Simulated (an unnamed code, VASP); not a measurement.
## CaF2: VASP beside the unnamed code

```xyz
12
Lattice="5.4208 0.0000 0.0000 0.0000 -5.4208 0.0000 0.0000 0.0000 -5.4208" Properties=species:S:1:pos:R:3 pbc="T T T"
Ca    0.0000    0.0000    0.0000
Ca    2.7104   -2.7104    0.0000
Ca    2.7104    0.0000   -2.7104
Ca    0.0000   -2.7104   -2.7104
F     1.0370   -1.6734   -1.3552
F     4.0656   -4.0656   -1.3552
F     4.0656   -1.3552   -4.0656
F     1.3552   -4.0656   -4.0656
F     4.0656   -4.0656   -4.0656
F     1.3552   -1.3552   -4.0656
F     1.3552   -4.0656   -1.3552
F     4.0656   -1.3552   -1.3552
```

Alike in both runs: task single point; functional PBEsol; k mesh 4 × 4 × 4; occupations gaussian, width 0.05 eV; no spin polarisation.

|  | VASP | unnamed code |
| --- | --- | --- |
| version | VASP 6.6.1 | unnamed code |
| potentials or method | VASP PAW PBE potentials, release 64 (Ca_sv, F) | scalar-relativistic, plane waves, PAW |
| plane-wave cutoff (eV) | 600 | 420 |
| valence electrons in the cell | 96 | 96 |

|  | VASP | unnamed code | unnamed code less VASP |
| --- | --- | --- | --- |
| gap on the k mesh at the Fermi level (eV) | 7.04 | 7.06 | +0.021 |
| least direct gap on the mesh (eV) | 7.04 | 7.06 | +0.021 |
| pressure (GPa) | 1.9 | 1.6 | -0.28 |
| traceless stress, the component that is largest in VASP (GPa) | 1.48 | 1.38 | -0.094 |
| rms of the force components (eV/Å) | 0.693 | 0.672 | -0.0211 |

VASP's potentials were made for PBE, not for PBEsol. Atom by atom the forces differ by 0.024 eV/Å (rms over components).

Run times:

- unnamed code: 5.1 s of wall time on 1 thread of an AMD EPYC 9R45 (Zen 5), started by `dft run input.yaml --threads 1 --pin off --max-ram 2560MiB --backend cpu --events-out ev --progress --plain --runs-dir out`.

Each run was timed once on a host shared with other jobs, which can slow it. A run may also have computed things that aren't shown. The unnamed code was a development build.
